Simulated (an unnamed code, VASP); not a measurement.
# V: VASP beside the unnamed code

Contents of INCAR:

```
SYSTEM = V
ALGO = Normal
EDIFF = 1E-6
ENCUT = 500
GGA = PS
GGA_COMPAT = .FALSE.
ISIF = 2
ISMEAR = -1
ISPIN = 2
IVDW = 12
LASPH = .TRUE.
LCHARG = .FALSE.
LMAXMIX = 4
LORBIT = 11
LREAL = .FALSE.
LWAVE = .FALSE.
MAGMOM = 1 -1
NBANDS = 24
NELM = 200
PREC = Accurate
SIGMA = 0.1
```

File KPOINTS:

```
k-points
0
G
  9 9 4
  0 0 0
```

POSCAR

```
V
1.0
    2.6086232692      0.0000000000      0.0000000000
   -1.3043166429      2.2591327191      0.0000000000
    0.0000000000      0.0000000000      4.7311991493
V
2
Direct
    0.6511700000      0.3165400000      0.7467800000
    0.3117500000      0.6700000000      0.2542700000
```

Input for the unnamed code:

```yaml
crystal:
  lattice:
    - [2.608623269222537, 0.0, 0.0]
    - [-1.3043166429307511, 2.259132719067049, 0.0]
    - [0.0, 0.0, 4.731199149268928]
  atoms:
    - { symbol: V, position: [0.65117, 0.31654, 0.74678], spin: 1.0 }
    - { symbol: V, position: [0.31175, 0.67, 0.25427], spin: -1.0 }
basis:
  ecutwfc: 540.0
  xc_grid: 2
kpoints:
  mp_grid:
    grid: [9, 9, 4]
hamiltonian:
  xc: pbesol
  dispersion: d3bj
magnetization:
  spin_polarized: true
scf:
  convergence:
    dr2_threshold: 1.0e-09
  occupations:
    method: fermi_dirac
    width: 0.1
output:
  forces: true
  stress: true
```

Alike in both runs: task single point; functional PBEsol; dispersion D3(BJ); k mesh 9 × 9 × 4; occupations fermi-dirac, width 0.1 eV; collinear spin.

|  | VASP | unnamed code |
| --- | --- | --- |
| version | VASP 6.6.1 | unnamed code |
| potentials or method | VASP PAW PBE potentials, release 64 (V_sv), cutoff 500 eV | plane waves, PAW |
| valence electrons in the cell | 26 | 26 |

|  | VASP | unnamed code | unnamed code less VASP |
| --- | --- | --- | --- |
| gap on the k mesh at the Fermi level (eV) | none | none | - |
| pressure (GPa) | -14.8 | -14.9 | -0.10 |
| traceless stress, the component that is largest in VASP (GPa) | 1.21 | 1.22 | +0.012 |
| rms of the force components (eV/Å) | 0.190 | 0.190 | -0.0006 |
| net moment per atom (μB) | 0.00 | 0.00 | 0.000 |

VASP's potentials were made for PBE, not for PBEsol. Atom by atom the forces differ by 0.001 eV/Å (rms over components). A gap of «none» marks a metal or a gap that the smearing closes. The unnamed code's warnings: seeded moment not kept, stress scf threshold loose.
